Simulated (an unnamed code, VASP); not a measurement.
**Ni: VASP beside the unnamed code**

INCAR

```
SYSTEM = Ni
ALGO = Normal
EDIFF = 1E-6
ENCUT = 520
GGA = RE
ISIF = 2
ISMEAR = -1
ISPIN = 2
LASPH = .True.
LCHARG = .False.
LMAXMIX = 4
LORBIT = 11
LREAL = .False.
LWAVE = .False.
MAGMOM = 0.696 0.696 0.705 0.705
NBANDS = 32
NELM = 150
PREC = Accurate
SIGMA = 0.05
```

The input KPOINTS:

```
k-points
0
Gamma
  16 16 5
  0 0 0
```

The input POSCAR:

```
Ni
1.0
    2.5055131541      0.0000000000      0.0000000000
   -1.2527565770      2.1698380409      0.0000000000
    0.0000000000      0.0000000000      8.2009643485
Ni
4
Direct
    1.0000000000      0.0000000000      1.0000000000
    0.0000000000      0.0000000000      0.5000000000
    0.3333333333      0.6666666667      0.2500000000
    0.6666666667      0.3333333333      0.7500000000
```

Input for the unnamed code:

```yaml
crystal:
  lattice:
    - [2.5055131541, 0.0, 0.0]
    - [-1.252756577, 2.1698380409, 0.0]
    - [0.0, 0.0, 8.2009643485]
  atoms:
    - { symbol: Ni, position: [1.0, 0.0, 1.0], spin: 0.696 }
    - { symbol: Ni, position: [0.0, 0.0, 0.5], spin: 0.696 }
    - { symbol: Ni, position: [0.3333333333, 0.6666666667, 0.25], spin: 0.705 }
    - { symbol: Ni, position: [0.6666666667, 0.3333333333, 0.75], spin: 0.705 }
hamiltonian:
  xc: revpbe
  pseudopotentials:
    kind: paw
    paw:
      Ni: "pseudopotentials/Ni.paw"
basis:
  ecutwfc: 420
  fft_grid_basis: typed
kpoints:
  mp_grid: { grid: [16, 16, 5], shift: [0, 0, 0] }
magnetization:
  spin_polarized: true
scf:
  occupations: { method: fermi_dirac, width: 0.05 }
  lower_state_search: "off"
output:
  stress: true
```

Alike in both runs: task single point; functional revPBE; k mesh 16 × 16 × 5; occupations fermi-dirac, width 0.05 eV; collinear spin.

|  | VASP | unnamed code |
| --- | --- | --- |
| version | VASP 6.6.1 | unnamed code |
| potentials or method | VASP PAW PBE potentials, release 64 (Ni) | plane waves (420 eV) with PAW, scalar-relativistic |
| plane-wave cutoff (eV) | 520 | 420 |
| valence electrons in the cell | 40 | 72 |

VASP gave:

```
pressure (GPa)                                                : -0.2
traceless stress, the component that is largest in VASP (GPa) : 0.30
net moment per atom (μB)                                      : 0.62
size of the moment on the site where the two differ most (μB) : 0.64
```

**Question.** Which values does the unnamed code return?

**Answer.** Pressure (GPa): -0.2; traceless stress, the component that is largest in VASP (GPa): 0.24; net moment per atom (μB): 0.64; size of the moment on the site where the two differ most (μB): 0.68.

VASP's potentials were made for PBE, not for revPBE. Site moments also hang on the region over which each program counts them. VASP's potentials hold 40 valence electrons a cell and the unnamed code's 72, so a difference there can come from the potentials and not from the codes.
